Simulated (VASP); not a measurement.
# Al2BAs3: single point with PBE

The system is Al2BAs3.

```xyz
12
Lattice="-3.7979 3.7990 -0.0001 3.7978 3.7988 -0.0007 1.8996 -1.8986 -8.3707" Properties=species:S:1:pos:R:3 pbc="T T T"
Al    3.7980    3.7985   -2.6773
Al   -0.0003    3.7996   -2.6767
Al    1.9001    5.6989   -5.6955
Al    1.8991    1.9005   -5.6947
B    -1.8989    1.8994    0.0000
B     1.8985    1.8997   -0.0003
As    1.8994    0.0008   -7.2293
As    1.8995    3.7996   -7.2302
As    0.0005    1.8998   -4.1848
As    0.0008    5.6985   -4.1864
As   -1.8991    3.7991   -1.1412
As    1.8989    3.7990   -1.1421
```

```yaml
Program: VASP 6.6.1
Task: single point
Functional: PBE
Potentials_or_basis: VASP PAW PBE potentials, release 64 (Al, B, As)
Cutoff: 520 eV
k_mesh: 4 × 4 × 4
Occupations: gaussian, width 0.1 eV
Spin: no spin polarisation
```

The pressure is 0.2 GPa. The largest force is 0.009 eV/Å and the band gap on the k mesh is 0.84 eV.

Forces in eV/Å, atoms in the order of the input:
```
Al   0.000  0.002  0.006
Al   0.001 -0.001  0.005
Al  -0.002  0.000 -0.003
Al   0.001  0.000 -0.005
B    0.000 -0.001 -0.001
B    0.001 -0.001 -0.001
As   0.000  0.001  0.007
As  -0.001  0.000  0.009
As   0.000  0.000 -0.001
As   0.000  0.000 -0.001
As   0.000  0.000 -0.008
As   0.000  0.000 -0.006
```

Levels at points of the mesh, in eV from the valence-band top:
```
           k point  band 22  band 23  band 24  band 25  band 26  band 27
(0.00, 0.00, 0.00)    -0.35     0.00     0.00     0.84     0.98     1.00
(0.50, 0.00, 0.00)    -1.83    -1.23    -1.23     2.24     2.24     2.88
(0.00, 0.50, 0.00)    -1.95    -1.46    -1.46     1.81     1.81     2.86
(0.50, 0.50, 0.00)    -0.78    -0.72    -0.72     1.07     1.07     2.64
(0.00, 0.00, 0.50)    -1.29    -0.55    -0.55     0.84     1.00     1.25
(0.50, 0.00, 0.50)    -1.83    -1.23    -1.23     2.24     2.24     2.88
(0.00, 0.50, 0.50)    -1.61    -1.09    -1.09     2.97     2.97     3.16
(0.50, 0.50, 0.50)    -0.78    -0.72    -0.72     1.07     1.07     2.63
```

Run time: 4.6 min on 1 thread of Intel(R) Xeon(R) Platinum 8259CL CPU @ 2.50GHz (Skylake/Cascade Lake), on a shared host, peak memory 0.46 GiB.

A k mesh can miss the band edges.
